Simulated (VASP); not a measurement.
Ti4H3:

```
Ti H
1.0
    -2.84667    2.84667    2.84667
     2.84667   -2.84667    2.84667
     2.84667    2.84667   -2.84667
Ti H
4 3
Cartesian
  1.0172 1.0172 1.0172
  1.8295 1.8295 -1.8295
  1.8295 -1.8295 1.8295
  -1.8295 1.8295 1.8295
  2.8467 0.0000 0.0000
  0.0000 2.8467 0.0000
  0.0000 0.0000 2.8467
```

The cell was generated, and may not be a known phase.

| Quantity | Value |
| --- | --- |
| Program | VASP 6.6.1 |
| Task | relaxation of cell and atoms |
| Functional | PBE |
| Potentials or basis | VASP PAW PBE potentials, release 64 (Ti_sv, H) |
| Cutoff | 500 eV |
| k mesh | 4 × 4 × 4 |
| Occupations | gaussian, width 0.1 eV |
| Spin | no spin polarisation |

At the start: pressure -14.9 GPa; volume 13.18 Å³/atom.

Task: How do energy, volume and symmetry change on relaxing?

Result: Over 7 steps the energy falls by 138.8 meV/atom and the volume is 10.81 Å³/atom (-18.0 %); space group I-43m (No. 217, to 0.1 Å) before and after.

Step by step:
```csv
step,energy change (eV),largest force (eV/Å),pressure (GPa),volume (Å³)
1,0.0000,0.1803,-14.87,92.27
2,-0.8500,0.7513,-0.39,76.88
3,-0.8510,0.7709,0.28,76.42
4,-0.9352,0.3847,0.46,75.63
5,-0.9680,0.1202,0.90,74.90
6,-0.9700,0.0293,1.08,74.65
7,-0.9719,0.0091,-0.49,75.64
```

Final structure:
```
Ti H
1.0
    -2.66418    2.66418    2.66418
     2.66418   -2.66418    2.66418
     2.66418    2.66418   -2.66418
Ti H
4 3
Direct
  0.37808 0.37808 0.37808
  0.00000 0.00000 0.62192
  0.00000 0.62192 0.00000
  0.62192 0.00000 0.00000
  0.00000 0.50000 0.50000
  0.50000 0.00000 0.50000
  0.50000 0.50000 0.00000
```

Caveat: the k points lie up to 0.42 Å⁻¹ apart in the final cell, too coarse for converged energies and pressures of a metal; the volume moved by over 15 % at a fixed basis, so the end points are rough; an odd number of electrons without spin polarisation forces a metal; a magnetic or distorted state may lie lower.

The PBE cell relaxation behind this (7 atoms in its input) took 2.2 min (wall time) on one MPI rank of Intel Xeon 8481C. Command: `mpirun -np 1 vasp_std > vasp.out`. The host was shared with other jobs, which can slow a run.
